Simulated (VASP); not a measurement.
Wanted: the native input for a VASP 6.6.1 run.

| Item | Value |
| --- | --- |
| Task | single point |
| Functional | r2SCAN |
| Potentials or basis | VASP PAW PBE potentials, release 64 (Nb_sv, P) |
| Cutoff | 520 eV |
| k mesh | 8 × 8 × 8 |
| Occupations | fermi-dirac, width 0.02 eV |
| Spin | no spin polarisation |
| Dipole correction | no |
| Further INCAR settings | ALGO = Normal; EDIFF = 1e-06; NBANDS = 26 |

Crystal: NbP.

```
Nb P
1.0
    -1.63511    1.63511    5.61501
     1.63511   -1.63511    5.61501
     1.63511    1.63511   -5.61501
Nb P
2 2
Direct
  0.74982 0.74982 0.00000
  0.49982 0.99982 0.50000
  0.33281 0.33281 0.00000
  0.08281 0.58281 0.50000
```

These files were run (other wordings do the same):

POSCAR

```
NbP
1.0
   -1.6351092071      1.6351092071      5.6150101969
    1.6351092071     -1.6351092071      5.6150101969
    1.6351092071      1.6351092071     -5.6150101969
Nb P
2 2
Direct
    0.7498223615      0.7498223615      0.0000000000
    0.4998223615      0.9998223615      0.5000000000
    0.3328062135      0.3328062135      0.0000000000
    0.0828062135      0.5828062135      0.5000000000
```

INCAR.step1

```
ALGO     = Normal         # electronic algorithm
EDIFF    = 1E-4           # SCF threshold, eV
ENCUT    = 520            # plane-wave cutoff, eV
GGA      = PE             # functional
ISMEAR   = -1             # smearing method
LASPH    = True           # aspherical terms in the spheres
LCHARG   = False          # write CHGCAR
LREAL    = False          # projectors in reciprocal space
LWAVE    = True           # write WAVECAR
NBANDS   = 26             # bands
NELM     = 100            # most SCF steps
PREC     = Accurate       # precision mode
SIGMA    = 0.02           # smearing width, eV
```

INCAR.step2

```
ALGO     = Normal         # electronic algorithm
EDIFF    = 1E-6           # SCF threshold, eV
ENCUT    = 520            # plane-wave cutoff, eV
ISIF     = 2              # what is computed and relaxed
ISMEAR   = -1             # smearing method
ISTART   = 1            
LASPH    = True           # aspherical terms in the spheres
LCHARG   = False          # write CHGCAR
LMIXTAU  = True         
LREAL    = False          # projectors in reciprocal space
LWAVE    = False          # write WAVECAR
METAGGA  = R2SCAN         # meta-GGA
NBANDS   = 26             # bands
NELM     = 100            # most SCF steps
PREC     = Accurate       # precision mode
SIGMA    = 0.02           # smearing width, eV
```

KPOINTS

```
k-points
0
Gamma
  8 8 8
```

Potentials or basis: VASP PAW PBE potentials, release 64 (Nb_sv, P).

Run with:

```bash
$ cat potpaw_PBE.64/Nb_sv/POTCAR potpaw_PBE.64/P/POTCAR > POTCAR
$ cp INCAR.step1 INCAR
$ mpirun -np 1 vasp_std > vasp.out
$ cp INCAR.step2 INCAR
$ mpirun -np 1 vasp_std > vasp.out
```

Results of the run:

```
Pressure               : 13.4 GPa
Largest force          : 0.030 eV/Å
Band gap on the k mesh : zero (bands 18 and 19 overlap by 0.04 eV)
```

Caveat: the cell stands under pressure; the PAW data sets were made with another functional, which shifts forces and pressure a little.

Wall time 7.8 min on 1 thread of Intel(R) Xeon(R) 6975P-C (Granite Rapids), with other jobs on the host, peak memory 0.4 GiB.
